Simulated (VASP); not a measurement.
# TaN (P-62m) in VASP: settings compared

Aim: see how the results for TaN move with the level of theory and the settings. Levels: LDA, r2SCAN. Tasks: relaxation of cell and atoms, single point.

Everything below comes from runs of VASP 6.6.1. Logs are shortened: lines on timing, memory, paths and dates and some standing lists are left out, and cuts for length are marked.

### Step 1. The cell of the first run

It takes space group P-62m (No. 189, hexagonal). Conventional cell: a = 5.196 Å, b = 5.196 Å, c = 2.911 Å, α = 90.00°, β = 90.00°, γ = 120.00°. Ta (site symmetry -62m) has 3 N at 2.04 Å within 2.7 Å. Within 3.0 Å of Ta (site symmetry -6) lie 6 N at 2.16 Å and 5 Ta at 2.91 to 3.00 Å. N (site symmetry m2m) has 5 Ta at 2.04 to 2.16 Å and 6 N at 2.77 to 2.91 Å within 3.0 Å.

### Step 2. Relaxation of cell and atoms, LDA

INCAR reads:

```
PREC = Accurate
ENCUT = 700
EDIFF = 1E-7
ISMEAR = -1
SIGMA = 0.05
LREAL = F
LASPH = T
NELM = 120
ALGO = Normal
ISIF = 3
LWAVE = F
LCHARG = F
GGA = CA
IBRION = 2
NSW = 60
EDIFFG = -0.01
GGA_COMPAT = F
NELMIN = 4
```

KPOINTS reads:

```
Automatic mesh
0
Gamma
  6 6 9
```

POSCAR reads:

```
TaN
1.0
    5.1960000000      0.0000000000      0.0000000000
   -2.5980000000      4.4998679981      0.0000000000
    0.0000000000      0.0000000000      2.9110000000
Ta N
3 3
Direct
    0.0000000000      0.0000000000      0.0000000000
    0.6666666667      0.3333333333      0.5000000000
    0.3333333333      0.6666666667      0.5000000000
    0.0000000000      0.3928500000      0.0000000000
    0.6071500000      0.6071500000      0.0000000000
    0.3928500000      0.0000000000      0.0000000000
```

Potentials or basis: VASP PAW LDA potentials, release 64 (Ta_sv_GW, N).

On the command line:

```bash
cat potpaw_LDA.64/Ta_sv_GW/POTCAR potpaw_LDA.64/N/POTCAR > POTCAR
mpirun -np 1 vasp_std > vasp.out
```

OUTCAR:

```text
PREC = Accurate
   ENCUT = 700
   EDIFF = 1E-7
   ISMEAR = -1
   LREAL = F
   LASPH = T
   NELM = 120
   ISIF = 3
   GGA = CA
   IBRION = 2
   NSW = 60
   EDIFFG = -0.01
   NELMIN = 4

 ion  position               nearest neighbor table
   1  0.000  0.000  0.000-   6 2.04   5 2.04   4 2.04
   2  0.667  0.333  0.500-   4 2.16   4 2.16   6 2.16   6 2.16   5 2.16   5 2.16   3 3.00   3 3.00
                             3 3.00
   3  0.333  0.667  0.500-   6 2.16   6 2.16   4 2.16   4 2.16   5 2.16   5 2.16   2 3.00   2 3.00
                             2 3.00
   4  0.000  0.393  0.000-   1 2.04   2 2.16   2 2.16   3 2.16   3 2.16
   5  0.607  0.607  0.000-   1 2.04   3 2.16   3 2.16   2 2.16   2 2.16
   6  0.393  0.000  0.000-   1 2.04   3 2.16   3 2.16   2 2.16   2 2.16

  LATTYP: Found a hexagonal cell.
 ALAT       =     5.1960000000
 C/A-ratio  =     0.5602386451

  Lattice vectors:

 A1 = (   5.1960000000,   0.0000000000,   0.0000000000)
 A2 = (  -2.5980000000,   4.4998679981,   0.0000000000)
 A3 = (   0.0000000000,   0.0000000000,   2.9110000000)

Analysis of symmetry for initial positions (statically):
=====================================================================
 Subroutine PRICEL returns:
 Original cell was already a primitive cell.

 Routine SETGRP: Setting up the symmetry group for a
 hexagonal supercell.

 Subroutine GETGRP returns: Found 12 space group operations
 (whereof 12 operations were pure point group operations)
 out of a pool of 24 trial point group operations.

The static configuration has the point symmetry D_3h.

Analysis of symmetry for dynamics (positions and initial velocities):
=====================================================================
 Subroutine PRICEL returns:
 Original cell was already a primitive cell.

 Routine SETGRP: Setting up the symmetry group for a
 hexagonal supercell.

 Subroutine GETGRP returns: Found 12 space group operations
 (whereof 12 operations were pure point group operations)
 out of a pool of 24 trial point group operations.

The dynamic configuration has the point symmetry D_3h.

 Subroutine INISYM returns: Found 12 space group operations
 (whereof 12 operations are pure point group operations),
 and found     1 'primitive' translations

----------------------------------------------------------------------------------------

                                     Primitive cell

  volume of cell :      68.0630

  direct lattice vectors                    reciprocal lattice vectors
     5.196000000  0.000000000  0.000000000     0.192455735  0.111114371  0.000000000
    -2.598000000  4.499867998  0.000000000     0.000000000  0.222228741  0.000000000
     0.000000000  0.000000000  2.911000000     0.000000000  0.000000000  0.343524562

  length of vectors
     5.196000000  5.196000000  2.911000000     0.222228741  0.222228741  0.343524562

  position of ions in fractional coordinates (direct lattice)
     0.000000000  0.000000000  0.000000000
     0.666666667  0.333333333  0.500000000
     0.333333333  0.666666667  0.500000000
     0.000000000  0.392850000  0.000000000
     0.607150000  0.607150000  0.000000000
     0.392850000  0.000000000  0.000000000

  ion indices of the primitive-cell ions
   primitive index   ion index
                 1           1
                 2           2
                 3           3
                 4           4
                 5           5
                 6           6

----------------------------------------------------------------------------------------

 KPOINTS: Automatic mesh

Automatic generation of k-mesh.
 Grid dimensions read from file:
 generate k-points for:    6    6    9

 Generating k-lattice:

  Cartesian coordinates                     Fractional coordinates (reciprocal lattice)
     0.032075956  0.018519062  0.000000000     0.166666667  0.000000000  0.000000000
     0.000000000  0.037038124  0.000000000     0.000000000  0.166666667  0.000000000
     0.000000000  0.000000000  0.038169396     0.000000000  0.000000000  0.111111111

  Length of vectors
     0.037038124  0.037038124  0.038169396

  Shift w.r.t. Gamma in fractional coordinates (k-lattice)
     0.000000000  0.000000000  0.000000000

 Subroutine IBZKPT returns following result:
 ===========================================

 Found     35 irreducible k-points:

 Following reciprocal coordinates:
            Coordinates               Weight
  0.000000  0.000000  0.000000      1.000000
  0.166667  0.000000  0.000000      6.000000
  0.333333  0.000000  0.000000      6.000000
  0.500000  0.000000  0.000000      3.000000
  0.166667  0.166667  0.000000      6.000000
  0.333333  0.166667  0.000000     12.000000
[... 16 lines left out ...]
  0.166667  0.000000  0.333333     12.000000
  0.333333  0.000000  0.333333     12.000000
 [... further k-points ...]
   k-points           NKPTS =     35   k-points in BZ     NKDIM =     35   number of bands    NBANDS=     32
   number of dos      NEDOS =    301   number of ions     NIONS =      6
   total plane-waves  NPLWV =  64512
   dimension x,y,z NGX =    48 NGY =   48 NGZ =   28
   dimension x,y,z NGXF=    96 NGYF=   96 NGZF=   56
   ions per type =               3   3
   NGX,Y,Z   is equivalent  to a cutoff of  15.36, 15.36, 15.99 a.u.
   NGXF,Y,Z  is equivalent  to a cutoff of  30.72, 30.72, 31.98 a.u.
 SYSTEM =  unknown system
   PREC   = accura    normal or accurate (medium, high low for compatibility)
   ISTART =      0    job   : 0-new  1-cont  2-samecut
   ICHARG =      2    charge: 1-file 2-atom 10-const
   ISPIN  =      1    spin polarized calculation?
   LNONCOLLINEAR =      F non collinear calculations
   LSORBIT =      F    spin-orbit coupling
   LASPH  =      T    aspherical Exc in radial PAW
   ENCUT  =  700.0 eV  51.45 Ry    7.17 a.u.  11.21 11.21  6.28*2*pi/ulx,y,z
   NELM   =    120;   NELMIN=  4; NELMDL= -5     # of ELM steps
   EDIFF  = 0.1E-06   stopping-criterion for ELM
   LREAL  =      F    real-space projection
   EDIFFG = -.1E-01   stopping-criterion for IOM
   NSW    =     60    number of steps for IOM
   IBRION =      2    ionic relax: 0-MD 1-quasi-New 2-CG
   NFREE  =      1    steps in history (QN), initial steepest desc. (CG)
   ISIF   =      3    stress and relaxation
   ISYM   =      2    0-nonsym 1-usesym 2-fastsym
   POTIM  = 0.5000    time-step for ionic-motion
   TEBEG  =    0.0;   TEEND  =   0.0 temperature during run
   PSTRESS=    0.0 pullay stress
   NELECT =      54.0000    total number of electrons
   NUPDOWN=      -1.0000    fix difference up-down
   EMIN   =  10.00;   EMAX   =-10.00  energy-range for DOS
   EFERMI =   0.00;   METHOD = LEGACY
   ISMEAR =    -1;   SIGMA  =   0.05  broadening in eV -4-tet -1-fermi 0-gaus
   EFERMI_NEDOS =   21; number of points for ismear=-14 and -15
   IALGO  =     38    algorithm
   IMIX   =      4    mixing-type and parameters
     AMIX     =   0.40;   BMIX     =  1.00
     AMIX_MAG =   1.60;   BMIX_MAG =  1.00
  volume/ion in A,a.u.               =      11.34        76.55
  Fermi-wavevector in a.u.,A,eV,Ry     =   1.515546  2.863966 31.250934  2.296879
  Thomas-Fermi vector in A             =   2.625055
   LORBIT       =      0    0 simple, 1 ext, 2 COOP (PROOUT), +10 PAW based schemes
   GGA     = CA    functional components
   LHFCALC =     F    Hartree Fock is set to
   AEXX    =    0.0000 exact exchange contribution
   IVDW    =     0    specifies the selected vdW correction
   LEPSILON=     F    determine dielectric tensor
   LRPA    =     F    only Hartree local field effects (RPA)
 conjugate gradient relaxation of ions
 non-spin polarized calculation
  energy-cutoff  :      700.00
  volume of cell :       68.06
 maximum number of plane-waves:      2881
 NGX is ok and might be reduce to    48

--------------------------------------- Ionic step        1  -------------------------------------------

 number of electron      54.0000000 magnetization

 Free energy of the ion-electron system (eV)
  ---------------------------------------------------
  ext. energy  EPLUGINS =         0.00000000
  ---------------------------------------------------
  free energy    TOTEN  =       -81.63664198 eV

  energy without entropy =      -81.62983837  energy(sigma->0) =      -81.63324018

------------------------ aborting loop because EDIFF is reached ----------------------------------------

  FORCE on cell =-STRESS in cart. coord.  units (eV):
  Direction    XX          YY          ZZ          XY          YZ          ZX
  --------------------------------------------------------------------------------------
  -------------------------------------------------------------------------------------
  Total       -3.4744517     -3.4744517     -4.5925928      0.0000000      0.0000000      0.0000000
  in kB      -81.7872754    -81.7872754   -108.1078928      0.0000000      0.0000000      0.0000000
  external PRESSURE =     -90.5608145 kB  Pullay stress =       0.0000000 kB
[... 101 lines left out ...]
  FREE ENERGIE OF THE ION-ELECTRON SYSTEM (eV)
  ---------------------------------------------------
  free  energy   TOTEN  =       -81.6905620911 eV

  energy  without entropy=      -81.6837852864  energy(sigma->0) =      -81.68717369

[... ionic steps 4 to 7 ...]

--------------------------------------- Ionic step        8  -------------------------------------------

 number of electron      53.9999996 magnetization

------------------------ aborting loop because EDIFF is reached ----------------------------------------
[... 75 lines left out ...]
--------------------------------------- Ionic step       10  -------------------------------------------

 number of electron      53.9999996 magnetization

 Free energy of the ion-electron system (eV)
  ---------------------------------------------------
  ext. energy  EPLUGINS =         0.00000000
  ---------------------------------------------------
  free energy    TOTEN  =       -81.69111321 eV

  energy without entropy =      -81.68434145  energy(sigma->0) =      -81.68772733

 E-fermi :  12.4128     XC(G=0): -13.7692

 val. band max:       12.4072253838   @ k =   0.1667   0.0000   0.2222
 cond. band min:      12.4390273406   @ k =   0.1667   0.0000   0.3333
 fundamental gap:      0.0318019568
 Fermi energy:        12.4127570346

 k-point     1 :       0.0000    0.0000    0.0000
  band No.  band energies     occupation
      1     -56.5446      2.00000
      2     -56.4929      2.00000
      3     -55.9172      2.00000
      4     -23.6056      2.00000
      5     -23.6056      2.00000
      6     -23.2275      2.00000
[... 829 lines left out ...]
     31      14.7729      0.00000
     32      15.4643      0.00000

 [... further k-points ...]

------------------------ aborting loop because EDIFF is reached ----------------------------------------

  FORCE on cell =-STRESS in cart. coord.  units (eV):
  Direction    XX          YY          ZZ          XY          YZ          ZX
  --------------------------------------------------------------------------------------
  -------------------------------------------------------------------------------------
  Total       -0.0400646     -0.0400646      0.0028415      0.0000000      0.0000000      0.0000000
  in kB       -0.9689600     -0.9689600      0.0687220      0.0000000      0.0000000      0.0000000
  external PRESSURE =      -0.6230660 kB  Pullay stress =       0.0000000 kB
[... 21 lines left out ...]
  FREE ENERGIE OF THE ION-ELECTRON SYSTEM (eV)
  ---------------------------------------------------
  free  energy   TOTEN  =       -81.6911132130 eV

  energy  without entropy=      -81.6843414479  energy(sigma->0) =      -81.68772733

 reached required accuracy - stopping structural energy minimisation
```

Wall time 14 min (1 thread of Intel Xeon Platinum 8488C (Sapphire Rapids), shared host); peak memory 0.28 GiB.

What came out:

| Property | Result |
| --- | --- |
| Free energy | -81.6911 eV |
| Relaxed volume | 11.04 Å³/atom |
| Relaxed cell | a = 5.157 Å, b = 5.157 Å, c = 2.876 Å, α = 90.00°, β = 90.00°, γ = 120.00° |
| Space group after relaxing (to 0.1 Å) | P-62m (No. 189) |
| Energy gained by relaxing | 9.1 meV/atom |
| Ionic steps | 10 |
| Pressure after relaxing | -0.1 GPa |
| Largest force after relaxing | 0.009 eV/Å |
| Band gap on the k mesh | zero (bands 27 and 28 overlap by 3.27 eV) |

Forces in eV/Å, atoms in the order of the input:
```
Ta   0.000  0.000  0.000
Ta   0.000  0.000  0.000
Ta   0.000  0.000  0.000
N   -0.005  0.008  0.000
N   -0.005 -0.008  0.000
N    0.009  0.000  0.000
```

The path:
```
step  energy change (eV)  largest force (eV/Å)  pressure (GPa)  volume (Å³)
   1              0.0000                0.0350           -9.06        68.06
   2              0.2981                0.3525           27.52        61.94
   3             -0.0539                0.0721           -0.20        66.28
   4             -0.0540                0.0748            0.01        66.24
   5             -0.0539                0.0768            0.24        66.20
   6             -0.0543                0.0078            0.15        66.21
   7             -0.0544                0.0184            0.17        66.20
   8             -0.0544                0.0168            0.17        66.20
   9             -0.0544                0.0003           -0.36        66.30
  10             -0.0545                0.0094           -0.06        66.25
```

Final structure:
```
CELL_PARAMETERS angstrom
5.15709 0.00000 0.00000
-2.57854 4.46617 0.00000
0.00000 0.00000 2.87624
ATOMIC_POSITIONS crystal
Ta 0.00000 0.00000 0.00000
Ta 0.66667 0.33333 0.50000
Ta 0.33333 0.66667 0.50000
N 0.00000 0.39325 0.00000
N 0.60675 0.60675 0.00000
N 0.39325 0.00000 0.00000
```

Caveat: spin-orbit coupling is left out, which moves the levels of the heavy elements. Zero-point motion and thermal expansion aren't in these numbers.

### Step 3. Single point, r2SCAN

POSCAR reads:

```
TaN
1.0
    5.2001245879      0.0000000000      0.0000000000
   -2.6000622939      4.5034399959      0.0000000000
    0.0000000000      0.0000000000      2.9098250546
Ta N
3 3
Direct
    0.0000000000      0.0000000000      0.0000000000
    0.6666666667      0.3333333333      0.5000000000
    0.3333333333      0.6666666667      0.5000000000
    0.0000000000      0.3925078875      0.0000000000
    0.6074921125      0.6074921125      0.0000000000
    0.3925078875      0.0000000000      0.0000000000
```

INCAR.step1 reads:

```
  PREC = Accurate
  ENCUT = 770
  ISMEAR = -1
  SIGMA = 0.05
  LREAL = False
  LASPH = True
  NELM = 120
  NBANDS = 36
  GGA = PE
  ALGO = Normal
  EDIFF = 1E-5
  LWAVE = True
  LCHARG = False
  GGA_COMPAT = False
```

INCAR.step2 reads:

```
  PREC = Accurate
  ENCUT = 770
  EDIFF = 1E-6
  ISMEAR = -1
  SIGMA = 0.05
  LREAL = False
  LASPH = True
  NELM = 120
  ALGO = Normal
  ISIF = 2
  LWAVE = False
  LCHARG = True
  METAGGA = R2SCAN
  LMIXTAU = True
  LELF = True
  LVHAR = True
  NBANDS = 36
  ISTART = 1
  GGA_COMPAT = False
```

KPOINTS reads:

```
regular mesh
0
Gamma
  6 6 9
```

Potentials or basis: VASP PAW PBE potentials, release 64 (Ta_sv_GW, N).

On the command line:

```bash
cat potpaw_PBE.64/Ta_sv_GW/POTCAR potpaw_PBE.64/N/POTCAR > POTCAR
cp INCAR.step1 INCAR
mpirun -np 1 vasp_std > vasp.out
cp INCAR.step2 INCAR
mpirun -np 1 vasp_std > vasp.out
```

It took 9.1 min on 1 thread of AMD EPYC 7R13 (Zen 3), shared host; peak memory 0.31 GiB.

Results (log left out):

| Property | Result |
| --- | --- |
| Free energy | -188.9745 eV |
| Pressure | 0.1 GPa |
| Largest force | 0.008 eV/Å |
| Band gap on the k mesh | zero (bands 27 and 28 overlap by 3.11 eV) |

Forces in eV/Å, atoms in the order of the input:
```
Ta   0.000  0.000  0.000
Ta   0.000  0.000  0.000
Ta   0.000  0.000  0.000
N   -0.004  0.007  0.000
N   -0.004 -0.007  0.000
N    0.008  0.000  0.000
```

Stress tensor (GPa, compression positive):
```
0.18 0.00 0.00
0.00 0.18 0.00
0.00 0.00 0.06
```

Levels at points of the mesh, in eV from the Fermi level:
| k point | band 25 | band 26 | band 27 | band 28 | band 29 | band 30 |
| --- | --- | --- | --- | --- | --- | --- |
| (0.00, 0.00, 0.00) | -3.53 | -1.93 | -0.91 | -0.91 | 0.80 | 0.80 |
| (0.50, 0.00, 0.00) | -4.11 | -2.92 | -2.66 | 1.38 | 2.02 | 2.12 |

Caveat: the PAW data sets were made with another functional, which shifts forces and pressure a little; spin-orbit coupling is left out, which moves the levels of the heavy elements.

The gap in the log of VASP goes by the Fermi energy; the results here count the filled bands.